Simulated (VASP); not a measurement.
## LiNbO3: single point with r2SCAN

LiNbO3:

```
Li Nb O
1.0
     2.61944    1.51233    4.60318
    -2.61944    1.51233    4.60318
     0.00000   -3.02467    4.60318
Li Nb O
2 2 6
Cartesian
  0.0000 0.0000 3.4524
  0.0000 0.0000 10.3572
  0.0000 0.0000 0.0000
  0.0000 0.0000 6.9048
  -0.6086 -1.5123 5.7540
  1.6140 0.2291 5.7540
  -1.0054 1.2832 5.7540
  -1.6140 -0.2291 8.0556
  0.6086 1.5123 8.0556
  1.0054 -1.2832 8.0556
```

```json
{"Program": "VASP 6.6.1", "Task": "single point", "Functional": "r2SCAN", "Potentials or basis": "VASP PAW PBE potentials, release 64 (Li_sv, Nb_sv, O)", "Cutoff": "520 eV", "k mesh": "6 × 6 × 6", "Occupations": "gaussian, width 0.02 eV", "Spin": "no spin polarisation"}
```

The band gap on the k mesh is 2.86 eV (least direct gap 3.02 eV).

Levels at points of the mesh, in eV from the valence-band top:
| k point | band 31 | band 32 | band 33 | band 34 | band 35 | band 36 | band 37 | band 38 |
| --- | --- | --- | --- | --- | --- | --- | --- | --- |
| (0.00, 0.00, 0.00) | -0.24 | -0.23 | -0.23 | -0.12 | 2.90 | 2.90 | 3.07 | 5.02 |
| (0.50, 0.00, 0.00) | -0.29 | -0.29 | -0.24 | -0.24 | 4.48 | 4.48 | 4.53 | 4.53 |
| (0.50, 0.50, 0.00) | -1.04 | -0.44 | -0.35 | -0.23 | 2.86 | 3.99 | 4.35 | 4.70 |
| (0.50, 0.50, 0.50) | -0.31 | -0.31 | -0.31 | -0.31 | 4.54 | 4.54 | 4.79 | 4.79 |

Run time: 15 min on 1 thread of AMD EPYC 9R14 (Zen 4), with other jobs on the host, peak memory 0.33 GiB.

 A k mesh can miss the band edges.
